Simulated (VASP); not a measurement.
# CuS (Fm-3m) in VASP: further runs, part 2 of 2

VASP 6.6.1. The steps go on from the part before.

**4. Single point, LDA**

This run uses another cell than the first one, of 12.58 Å³/atom.

Contents of INCAR:

```
SYSTEM = CuS
  PREC = Accurate
  ENCUT = 600
  EDIFF = 1E-6
  ISMEAR = 0
  SIGMA = 0.1
  LREAL = .FALSE.
  LASPH = .TRUE.
  NELM = 120
  ALGO = Normal
  ISIF = 2
  LWAVE = .FALSE.
  LCHARG = .FALSE.
  GGA = CA
  NBANDS = 16
  GGA_COMPAT = .FALSE.
```

Contents of KPOINTS:

```
Automatic mesh
0
G
  7 7 7
  0 0 0
```

Contents of POSCAR:

```
CuS
1.0
    3.2893182257      0.0000000000      0.0000000000
    1.6446591128      2.8486331446      0.0000000000
    1.6446591128      0.9495443815      2.6857170848
Cu S
1 1
Direct
    0.0000000000      0.0000000000      0.0000000000
    0.5000000000      0.5000000000      0.5000000000
```

Potentials or basis: VASP PAW LDA potentials, release 64 (Cu, S).

Launch:

```console
> cat potpaw_LDA.64/Cu/POTCAR potpaw_LDA.64/S/POTCAR > POTCAR
> mpirun -np 1 vasp_std > vasp.out
```

OUTCAR:

```text
SYSTEM = CuS
   PREC = Accurate
   ENCUT = 600
   EDIFF = 1E-6
   ISMEAR = 0
   LREAL = .FALSE.
   LASPH = .TRUE.
   NELM = 120
   ISIF = 2
   GGA = CA

 ion  position               nearest neighbor table
   1  0.000  0.000  0.000-   2 2.33   2 2.33   2 2.33   2 2.33   2 2.33   2 2.33
   2  0.500  0.500  0.500-   1 2.33   1 2.33   1 2.33   1 2.33   1 2.33   1 2.33

  LATTYP: Found a face centered cubic cell.
 ALAT       =     4.6517984457

  Lattice vectors:

 A1 = (   3.2893182257,   0.0000000000,   0.0000000000)
 A2 = (   1.6446591128,   2.8486331446,   0.0000000000)
 A3 = (   1.6446591128,   0.9495443815,   2.6857170848)

Analysis of symmetry for initial positions (statically):
=====================================================================
 Subroutine PRICEL returns:
 Original cell was already a primitive cell.

 Routine SETGRP: Setting up the symmetry group for a
 face centered cubic supercell.

 Subroutine GETGRP returns: Found 48 space group operations
 (whereof 48 operations were pure point group operations)
 out of a pool of 48 trial point group operations.

The static configuration has the point symmetry O_h .

Analysis of symmetry for dynamics (positions and initial velocities):
[... 157 lines left out ...]
 val. band max:        8.5998528078   @ k =   0.4286   0.1429   0.0000
 cond. band min:       8.8078479731   @ k =   0.2857   0.1429   0.0000
 fundamental gap:      0.2079951653
 Fermi energy:         8.7487013501

 k-point     1 :       0.0000    0.0000    0.0000
  band No.  band energies     occupation
      1      -7.2459      2.00000
      2       5.0564      2.00000
      3       5.0564      2.00000
      4       5.1124      2.00000
      5       5.1124      2.00000
      6       5.1124      2.00000
[... 357 lines left out ...]
      3       2.5001      2.00000
      4       3.5731      2.00000
      5       5.7152      2.00000
      6       5.7741      2.00000
[... 8 lines left out ...]
     15      24.9498      0.00000
     16      28.2117      0.00000

------------------------ aborting loop because EDIFF is reached ----------------------------------------

  FORCE on cell =-STRESS in cart. coord.  units (eV):
  Direction    XX          YY          ZZ          XY          YZ          ZX
  --------------------------------------------------------------------------------------
  -------------------------------------------------------------------------------------
  Total        1.6186795      1.6186795      1.6186795     -0.0000000     -0.0000000     -0.0000000
  in kB      103.0549328    103.0549328    103.0549328     -0.0000000     -0.0000000     -0.0000000
  external PRESSURE =     103.0549328 kB  Pullay stress =       0.0000000 kB

 VOLUME and BASIS-vectors are now :
 -----------------------------------------------------------------------------
  energy-cutoff  :      600.00
  volume of cell :       25.17
      direct lattice vectors                 reciprocal lattice vectors
     3.289318226  0.000000000  0.000000000     0.304014368 -0.175522777 -0.124113346
     1.644659113  2.848633145  0.000000000     0.000000000  0.351045554 -0.124113346
     1.644659113  0.949544381  2.685717085     0.000000000  0.000000000  0.372340037

 POSITION                                       TOTAL-FORCE (eV/Angst)
 -----------------------------------------------------------------------------------
      0.00000      0.00000      0.00000         0.000000      0.000000      0.000000
      3.28932      1.89909      1.34286        -0.000000     -0.000000      0.000000
 -----------------------------------------------------------------------------------
    total drift:                                0.000000     -0.000000     -0.000000

  FREE ENERGIE OF THE ION-ELECTRON SYSTEM (eV)
  ---------------------------------------------------
  free  energy   TOTEN  =        -9.6698235279 eV

  energy  without entropy=       -9.6665001706  energy(sigma->0) =       -9.66816185
```

stdout:

```text
POSCAR found type information on POSCAR CuS
 POSCAR found :  2 types and       2 ions
 scaLAPACK will be used
 LDA part: xc-table for (Slater(with rela. corr.)+CA(PZ))
 , standard interpolation
 POSCAR, INCAR and KPOINTS ok, starting setup
 FFT: planning ... GRIDC
 FFT: planning ... GRID_SOFT
 FFT: planning ... GRID
 WAVECAR not read
 entering main loop
```

Wall time 17 s (1 thread of Intel Xeon (Emerald Rapids), shared host); peak memory 0.14 GiB.

Results:

```yaml
Free_energy: -9.6698 eV
Pressure: 10.3 GPa
Band_gap_on_the_k_mesh: zero (an odd number of electrons rules out a gap without spin polarisation)
```

Levels at points of the mesh, in eV from the Fermi level:
```
           k point  band 5  band 6  band 7  band 8  band 9  band 10  band 11  band 12  band 13  band 14
(0.00, 0.00, 0.00)   -3.64   -3.64   -0.86   -0.86   -0.86     5.07     9.83     9.83     9.83    12.95
```

Caveat: the cell stands under pressure; an odd number of electrons without spin polarisation forces a metal; a magnetic or distorted state may lie lower.

**5. Relaxation of cell and atoms, LDA, target pressure 20 GPa, at which the enthalpy is minimised**

This run uses another cell than the first one, of 14.53 Å³/atom.

Contents of INCAR:

```
  PREC = Accurate
  ENCUT = 600
  EDIFF = 1E-7
  ISMEAR = 0
  SIGMA = 0.1
  LREAL = False
  LASPH = True
  NELM = 120
  ALGO = Normal
  ISIF = 3
  LWAVE = False
  LCHARG = False
  IBRION = 2
  NSW = 100
  EDIFFG = -0.01
  PSTRESS = 200.0
  GGA_COMPAT = False
  NELMIN = 4
```

Contents of KPOINTS:

```
regular mesh
0
Gamma
  7 7 7
```

Contents of POSCAR:

```
CuS
1.0
    3.4505440000      0.0000000000      0.0000000000
    1.7252720000      2.9882587609      0.0000000000
    1.7252720000      0.9960862536      2.8173573783
Cu S
1 1
Direct
    0.0000000000      0.0000000000      0.0000000000
    0.5000000000      0.5000000000      0.5000000000
```

Potentials or basis: VASP PAW LDA potentials, release 64 (Cu, S).

Launch:

```console
> cat potpaw_LDA.64/Cu/POTCAR potpaw_LDA.64/S/POTCAR > POTCAR
> mpirun -np 1 vasp_std > vasp.out
```

OUTCAR:

```text
PREC = Accurate
   ENCUT = 600
   EDIFF = 1E-7
   ISMEAR = 0
   LREAL = False
   LASPH = True
   NELM = 120
   ISIF = 3
   IBRION = 2
   NSW = 100
   EDIFFG = -0.01
   PSTRESS = 200.0
   NELMIN = 4

 ion  position               nearest neighbor table
   1  0.000  0.000  0.000-   2 2.44   2 2.44   2 2.44   2 2.44   2 2.44   2 2.44
   2  0.500  0.500  0.500-   1 2.44   1 2.44   1 2.44   1 2.44   1 2.44   1 2.44

  LATTYP: Found a face centered cubic cell.
 ALAT       =     4.8798061224

  Lattice vectors:

 A1 = (   3.4505440000,   0.0000000000,   0.0000000000)
 A2 = (   1.7252720000,   2.9882587609,   0.0000000000)
 A3 = (   1.7252720000,   0.9960862536,   2.8173573783)

Analysis of symmetry for initial positions (statically):
=====================================================================
 Subroutine PRICEL returns:
 Original cell was already a primitive cell.

 Routine SETGRP: Setting up the symmetry group for a
[... 215 lines left out ...]
      3       7.9708      2.00000
      4       7.9819      2.00000
      5       7.9819      2.00000
      6       7.9819      2.00000
      7      12.3099      2.00000
      8      12.3099      2.00000
      9      12.3099      2.00000
     10      21.7903      0.00000
     11      23.2516      0.00000
     12      23.2516      0.00000
[... 472 lines left out ...]
--------------------------------------- Ionic step        7  -------------------------------------------

 number of electron      17.0000001 magnetization

 Free energy of the ion-electron system (eV)
  ---------------------------------------------------
  ext. energy  EPLUGINS =         0.00000000
  ---------------------------------------------------
  free energy    TOTEN  =        -9.56091363 eV

  energy without entropy =       -9.55806114  energy(sigma->0) =       -9.55948738

 E-fermi :   9.5526     XC(G=0): -12.7052

 val. band max:        9.3463402724   @ k =   0.4286   0.1429  -0.0000
 cond. band min:       9.6165089665   @ k =   0.2857   0.1429  -0.0000
 fundamental gap:      0.2701686942
 Fermi energy:         9.5526341948

 k-point     1 :       0.0000    0.0000    0.0000
  band No.  band energies     occupation
      1      -6.9616      2.00000
      2       5.5617      2.00000
      3       5.5617      2.00000
      4       5.6123      2.00000
      5       5.6123      2.00000
      6       5.6123      2.00000
      7       8.6241      2.00000
      8       8.6241      2.00000
      9       8.6241      2.00000
     10      15.1236      0.00000
     11      19.3663      0.00000
     12      19.3663      0.00000
[... 316 lines left out ...]
  energy  without entropy=       -9.5580611402  energy(sigma->0) =       -9.55948738

  enthalpy is  TOTEN    =        -6.5669965662 eV   P V=        2.9939170613

 reached required accuracy - stopping structural energy minimisation
```

It took 58 s on 1 thread of Intel Xeon 8481C, shared host; peak memory 0.15 GiB.

What came out:

* Free energy: -9.5609 eV
* Relaxed volume: 11.99 Å³/atom
* Relaxed cell: a = 3.237 Å, b = 3.237 Å, c = 3.237 Å, α = 60.00°, β = 60.00°, γ = 60.00°
* Space group after relaxing (to 0.1 Å): Fm-3m (No. 225)
* Energy change on relaxing (the run minimises the enthalpy): +48.7 meV/atom
* Ionic steps: 7
* Pressure after relaxing: 20.0 GPa
* Band gap on the k mesh: zero (an odd number of electrons rules out a gap without spin polarisation)

Step by step:
```
step  energy change (eV)  largest force (eV/Å)  pressure (GPa)  volume (Å³)
   1              0.0000                0.0000           -8.70        29.05
   2              1.5353                0.0000           93.35        19.43
   3              0.0720                0.0000           18.10        24.20
   4              0.0907                0.0000           19.48        24.04
   5              0.1024                0.0000           20.29        23.94
   6              0.0940                0.0000           19.75        24.01
   7              0.0974                0.0000           19.96        23.98
```

Final structure:
```yaml
crystal:
  lattice:
    - [3.23702, 0.00000, 0.00000]
    - [1.61851, 2.80334, 0.00000]
    - [1.61851, 0.93445, 2.64301]
  atoms:
    - { symbol: Cu, position: [0.00000, 0.00000, 0.00000] }
    - { symbol: S, position: [0.50000, 0.50000, 0.50000] }
```

Levels at points of the mesh, in eV from the Fermi level:
| k point | band 6 | band 7 | band 8 | band 9 | band 10 | band 11 | band 12 |
| --- | --- | --- | --- | --- | --- | --- | --- |
| (0.00, 0.00, 0.00) | -3.94 | -0.93 | -0.93 | -0.93 | 5.57 | 9.81 | 9.81 |

Caveat: the cell is relaxed towards a set pressure, so the run minimises the enthalpy, not the energy; the volume moved by over 15 % at a fixed basis, so the end points are rough; an odd number of electrons without spin polarisation forces a metal; a magnetic or distorted state may lie lower.

**6. The runs side by side**

| task | cell | gap on the mesh (eV) | pressure (GPa) |
| --- | --- | --- | --- |
| single point | a = 3.236 Å, angles 60.0°, 2 atoms | none | 20.4 |
| single point | a = 3.322 Å, angles 60.0°, 2 atoms | none | 5.4 |
| single point | a = 3.289 Å, angles 60.0°, 2 atoms | none | 10.3 |
| relaxation of cell and atoms | relaxed to 20 GPa from a = 3.451 Å, angles 60.0°, 2 atoms | none | 20.0 |

Alike in all rows: level LDA; potentials or basis VASP PAW LDA potentials, release 64 (Cu, S); no spin polarisation; k mesh 7 × 7 × 7; cutoff (eV) 600; smearing gaussian 0.1 eV.

Caveats: an odd number of electrons without spin polarisation forces a metal; a magnetic or distorted state may lie lower; the cell stands under pressure (at least some runs); the cell is relaxed towards a set pressure, so the run minimises the enthalpy, not the energy (at least some runs); the volume moved by over 15 % at a fixed basis, so the end points are rough (at least some runs).

Total energies depend on the potentials used, so only differences within one code and one set of settings carry meaning.

The gap in the log of VASP goes by the Fermi energy; the results here count the filled bands.